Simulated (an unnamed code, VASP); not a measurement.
**ZrS2: VASP beside the unnamed code**

INCAR

```
ALGO     = Normal         # electronic algorithm
EDIFF    = 1E-8           # SCF threshold, eV
ENCUT    = 400            # plane-wave cutoff, eV
GGA      = PE             # functional
GGA_COMPAT= False        
ISIF     = 2              # what is computed and relaxed
ISMEAR   = -1             # smearing method
LASPH    = True           # aspherical terms in the spheres
LCHARG   = False          # write CHGCAR
LEFG     = True         
LREAL    = False          # projectors in reciprocal space
LWAVE    = False          # write WAVECAR
NBANDS   = 19             # bands
NELM     = 120            # most SCF steps
PREC     = Accurate       # precision mode
SIGMA    = 0.01           # smearing width, eV
```

KPOINTS

```
k-points
0
Gamma
  10 10 5
```

The input POSCAR:

```
ZrS2
1.0
    3.6299990406      0.0181499952      0.0181499952
   -1.7992811634      3.1345963872      0.0066433593
    0.0292500000      0.0292500000      5.8500000000
Zr S
1 2
Direct
    0.0000000000      0.0000000000      0.0000000000
    0.3333333333      0.6666666667      0.2492000000
    0.6666666667      0.3333333333      0.7508000000
```

Input for the unnamed code:

```yaml
crystal:
  lattice:
    - [3.6299990406, 0.0181499952, 0.0181499952]
    - [-1.7992811634, 3.1345963872, 0.0066433593]
    - [0.02925, 0.02925, 5.85]
  atoms:
    - { symbol: Zr, position: [0.0, 0.0, 0.0] }
    - { symbol: S, position: [0.3333333333, 0.6666666667, 0.2492] }
    - { symbol: S, position: [0.6666666667, 0.3333333333, 0.7508] }
kpoints:
  mp_grid: { grid: [10, 10, 5] }
scf:
  occupations: { method: fermi_dirac, width: 0.01 }
hamiltonian:
  xc: pbe
  pseudopotentials: { kind: paw }
output:
  forces: true
  stress: true
  eigenvalues: true
  efg: { contact_densities: true }
```

Change from the starting cell: equal xy, yz and zx shear strains of +1 %, PAW files.

Alike in both runs: task electric field gradients; functional PBE; k mesh 10 × 10 × 5; occupations fermi-dirac, width 0.01 eV; no spin polarisation.

```csv
,VASP,unnamed code
version,VASP 6.6.1,unnamed code
potentials or method,"VASP PAW PBE potentials, release 64 (Zr_sv, S)","PAW with the unnamed code's default frozen-core files, scalar-relativistic"
plane-wave cutoff (eV),400,420
valence electrons in the cell,24,24
```

|  | VASP | unnamed code | unnamed code less VASP |
| --- | --- | --- | --- |
| gap on the k mesh at the Fermi level (eV) | 0.79 | 0.79 | -0.003 |
| pressure (GPa) | 3.0 | 3.0 | +0.06 |
| traceless stress, the component that is largest in VASP (GPa) | -0.79 | -0.78 | +0.001 |
| rms of the force components (eV/Å) | 0.077 | 0.074 | -0.0029 |
| size of Vzz on the site where it differs most (V/Å²) | 16.3 | 15.3 | -0.99 |

Atom by atom the forces differ by 0.004 eV/Å (rms over components).

Run times:

|  | VASP | unnamed code |
| --- | --- | --- |
| wall time | not given | 15 s |
| run on | 1 core | 1 thread |
| processor | virtual AMD Turin | Arm Neoverse V1 |
| launch command | `mpirun -np 1 vasp_std > vasp.out` | `dft run input.yaml --threads 1 --pin off --max-ram 4096MiB --backend cpu --events-out ev --progress --plain --runs-dir out` |

Each run was timed once on a host shared with other jobs, which can slow it. A time includes anything else that the run computed. The unnamed code was a development build. These times show the scale of the cost.
